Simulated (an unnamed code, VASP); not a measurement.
## One calculation of Ba2Al, two programs

```
CELL_PARAMETERS angstrom
0.00000 4.15976 4.15976
4.15976 0.00000 4.15976
4.15976 4.15976 0.00000
ATOMIC_POSITIONS crystal
Ba 0.25000 0.25000 0.25000
Ba 0.75000 0.75000 0.75000
Al 0.00000 0.00000 0.00000
```

Alike in both runs: functional PBE; k mesh 10 × 10 × 10; occupations gaussian, width 0.1 eV; no spin polarisation.

The unnamed code relaxed the structure, and its values are those at the end. VASP's run is a single point on that final structure, the one shown.

|  | VASP | unnamed code |
| --- | --- | --- |
| version | VASP 6.6.1 | unnamed code |
| potentials or method | VASP PAW PBE potentials, release 64 (Ba_sv, Al) | scalar-relativistic, plane waves, PAW |
| plane-wave cutoff (eV) | 520 | 420 |
| valence electrons in the cell | 23 | 23 |

The unnamed code gave:

```
gap on the k mesh at the Fermi level (eV) : none
pressure (GPa)                            : 0.0
```

Q: Which values does VASP return?

A: gap on the k mesh at the Fermi level (eV): none; pressure (GPa): 0.2.

A gap of «none» marks a metal or a gap that the smearing closes. The functional is the same, so the differences come from potentials, cutoffs and numerics.

Spin-orbit coupling is off throughout.

How long it took:

|  | unnamed code | VASP |
| --- | --- | --- |
| wall time | 16 s | not given |
| run on | 1 thread | 1 core |
| processor | Intel Xeon Platinum 8488C (Sapphire Rapids) | Intel Xeon Platinum 8259CL (Skylake/Cascade Lake) |
| launch command | `dft run input.yaml --threads 1 --pin off --max-ram 2560MiB --backend cpu --events-out ev --progress --plain --runs-dir out` | `mpirun -np 1 vasp_std > vasp.out` |

Each run was timed once on a shared host, so it is rough. The unnamed code's time covers its whole relaxation, of 3 steps. The unnamed code was a development build. These times show the scale of the cost.
